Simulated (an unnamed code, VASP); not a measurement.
**Two plane-wave programs on Ru**

File INCAR:

```
PREC = Accurate
ENCUT = 560
EDIFF = 1E-6
ISMEAR = -1
SIGMA = 0.05
LREAL = F
LASPH = T
NELM = 120
ALGO = Normal
ISIF = 2
LWAVE = F
LCHARG = F
GGA = CA
NBANDS = 23
GGA_COMPAT = F
```

KPOINTS

```
Automatic mesh
0
Gamma
  18 18 10
```

Contents of POSCAR:

```
Ru
1.0
    2.3879927603      0.0000000000      0.0000000000
   -1.1939963801      2.0680623944      0.0000000000
    0.0000000000      0.0000000000      3.8155222410
Ru
2
Direct
    0.3333333333      0.6666666667      0.2500000000
    0.6666666667      0.3333333333      0.7500000000
```

Input for the unnamed code:

```yaml
crystal:
  lattice:
    - [2.3879927603, 0.0, 0.0]
    - [-1.1939963801, 2.0680623944, 0.0]
    - [0.0, 0.0, 3.815522241]
  atoms:
    - { symbol: Ru, position: [0.3333333333, 0.6666666667, 0.25] }
    - { symbol: Ru, position: [0.6666666667, 0.3333333333, 0.75] }
kpoints:
  mp_grid: { grid: [18, 18, 10] }
scf:
  occupations: { method: fermi_dirac, width: 0.05 }
hamiltonian:
  xc: lda
  pseudopotentials: { kind: paw, partial_waves: polarizable }
output:
  forces: true
  stress: true
  eigenvalues: true
```

Change from the starting cell: volume scaled by 0.72, PAW files, partial_waves polarizable.

Alike in both runs: task single point; functional LDA; k mesh 18 × 18 × 10; occupations fermi-dirac, width 0.05 eV; no spin polarisation.

|  | VASP | unnamed code |
| --- | --- | --- |
| version | VASP 6.6.1 | unnamed code |
| potentials or method | VASP PAW LDA potentials, release 64 (Ru_sv) | PAW with the unnamed code's default frozen-core files, scalar-relativistic |
| plane-wave cutoff (eV) | 560 | 420 |
| valence electrons in the cell | 32 | 32 |

|  | VASP | unnamed code | unnamed code less VASP |
| --- | --- | --- | --- |
| pressure (GPa) | 258.1 | 256.4 | -1.65 |
| traceless stress, the component that is largest in VASP (GPa) | -0.10 | -0.07 | +0.028 |

LDA's correlation is that of Perdew and Zunger in VASP and of Perdew and Wang (1992) in the unnamed code. Both programs put the cell under a high pressure, so it lies far from rest at this level.

Noted on VASP's run: the cell as given lies far from equilibrium.

Cost of the runs:

- unnamed code: 3.6 s of wall time on 1 thread of an Intel Xeon Platinum 8488C (Sapphire Rapids), started by `dft run input.yaml --threads 1 --pin off --max-ram 2048MiB --backend cpu --events-out ev --progress --plain --runs-dir out`.

Each time is that of a single run on a host shared with other jobs, which can slow it. A run may also have computed things that aren't shown. The unnamed code was a development build. These times show the scale of the cost.
